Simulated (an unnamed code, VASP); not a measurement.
# Ca2SnN in VASP and in the unnamed code

```
Ca Sn N
1.0
     3.11916    0.00000    0.00000
     0.00000    3.11916    0.00000
     0.00000    0.00000    8.23418
Ca Sn N
2 1 1
Direct
  0.50000 0.50000 0.83864
  0.50000 0.50000 0.16136
  0.00000 0.00000 0.50000
  0.00000 0.00000 0.00000
```

Alike in both runs: functional PBE; k mesh 14 × 14 × 6; occupations gaussian, width 0.1 eV; no spin polarisation.

The unnamed code relaxed the structure, and its values are those at the end. VASP's run is a single point on that final structure, the one shown.

|  | VASP | unnamed code |
| --- | --- | --- |
| version | VASP 6.6.1 | unnamed code |
| potentials or method | VASP PAW PBE potentials, release 64 (Ca_sv, Sn_d, N) | scalar-relativistic, plane waves, PAW |
| plane-wave cutoff (eV) | 520 | 420 |
| valence electrons in the cell | 39 | 39 |

VASP gave:

| Quantity | Value |
| --- | --- |
| gap on the k mesh at the Fermi level (eV) | none |
| pressure (GPa) | 0.2 |
| rms of the force components (eV/Å) | 0.018 |

Question: What did the unnamed code give for the same quantities?

Answer: gap on the k mesh at the Fermi level (eV): none; pressure (GPa): 0.0; rms of the force components (eV/Å): 0.000.

A gap of «none» marks a metal or a gap that the smearing closes.

How long it took:

|  | VASP | unnamed code |
| --- | --- | --- |
| wall time | not given | 72 s |
| run on | 1 core | 1 thread |
| processor | AMD EPYC 9755 | AMD EPYC 7B13 (Zen 3) |
| launch command | `mpirun -np 1 vasp_std > vasp.out` | `dft run input.yaml --threads 1 --pin off --max-ram 2560MiB --backend cpu --events-out ev --progress --plain --runs-dir out` |

Each time is that of a single run on a host shared with other jobs, which can slow it. The unnamed code's time covers its whole relaxation, of 7 steps. The unnamed code was a development build. These times show the scale of the cost.
